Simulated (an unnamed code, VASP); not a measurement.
## Ge2Br3: VASP beside the unnamed code

The input INCAR:

```
  PREC = Accurate
  ENCUT = 600
  EDIFF = 1E-6
  ISMEAR = 0
  SIGMA = 0.1
  LREAL = False
  LASPH = True
  NELM = 60
  ALGO = Normal
  ISIF = 3
  LWAVE = False
  LCHARG = False
  GGA = PE
  IBRION = 2
  NSW = 90
  EDIFFG = -0.04
```

The input KPOINTS:

```
Automatic mesh
0
Gamma
  6 6 4
```

The input POSCAR:

```
Ge2Br3
1.0
    4.4864704683      0.0000000000      0.0000000000
   -2.2432352342      3.8853973989      0.0000000000
    0.0000000000      0.0000000000      6.9802192819
Ge Br
2 3
Direct
    0.3333333333      0.6666666667      0.2450000000
    0.6666666667      0.3333333333      0.7550000000
    0.0000000000      0.0000000000      0.0000000000
    0.3333333333      0.6666666667      0.6450000000
    0.6666666667      0.3333333333      0.3550000000
```

Input for the unnamed code:

```yaml
crystal:
  lattice:
    - [4.4864704683, 0.0, 0.0]
    - [-2.2432352342, 3.8853973989, 0.0]
    - [0.0, 0.0, 6.9802192819]
  atoms:
    - { symbol: Ge, position: [0.3333333333, 0.6666666667, 0.245] }
    - { symbol: Ge, position: [0.6666666667, 0.3333333333, 0.755] }
    - { symbol: Br, position: [0.0, 0.0, 0.0] }
    - { symbol: Br, position: [0.3333333333, 0.6666666667, 0.645] }
    - { symbol: Br, position: [0.6666666667, 0.3333333333, 0.355] }
basis:
  ecutwfc: 420
kpoints:
  mp_grid: { grid: [6, 6, 4] }
hamiltonian:
  xc: pbe
scf:
  occupations: { method: gaussian, width: 0.1 }
  lower_state_search: "off"
output:
  forces: true
  stress: true
  eigenvalues: true
relax:
  adjacent_minimum: "off"
  f_tol: 0.04
  max_steps: 70
  cell: { stress_tol: 0.4 }
```

Alike in both runs: task relaxation of cell and atoms; functional PBE; k mesh 6 × 6 × 4; occupations gaussian, width 0.1 eV; no spin polarisation.

|  | VASP | unnamed code |
| --- | --- | --- |
| version | VASP 6.6.1 | unnamed code |
| potentials or method | VASP PAW PBE potentials, release 64 (Ge_d, Br), cutoff 600 eV | scalar-relativistic, plane waves, PAW |
| valence electrons in the cell | 49 | 49 |

|  | VASP | unnamed code | unnamed code less VASP |
| --- | --- | --- | --- |
| gap on the k mesh at the Fermi level, each at its own relaxed structure (eV) | none | none | - |
| relaxed volume (Å³/atom) | 31.49 | 31.08 | -0.414 |
| relaxed cell length with the largest relative difference (Å) | 4.380 | 4.361 | -0.0196 |

A gap of «none» marks a metal or a gap that the smearing closes.

Noted on VASP's run: the volume moved by over 15 %.

Cost of the runs:

- unnamed code: 115 s of wall time on 1 thread of an Arm Neoverse V1, started by `dft run input.yaml --threads 1 --pin off --max-ram 2560MiB --backend cpu --events-out ev --progress --plain --runs-dir out`.

Each run was timed once on a shared host, so it is rough. The unnamed code's time covers its whole relaxation, of 15 steps. The unnamed code was a development build. These times show the scale of the cost.
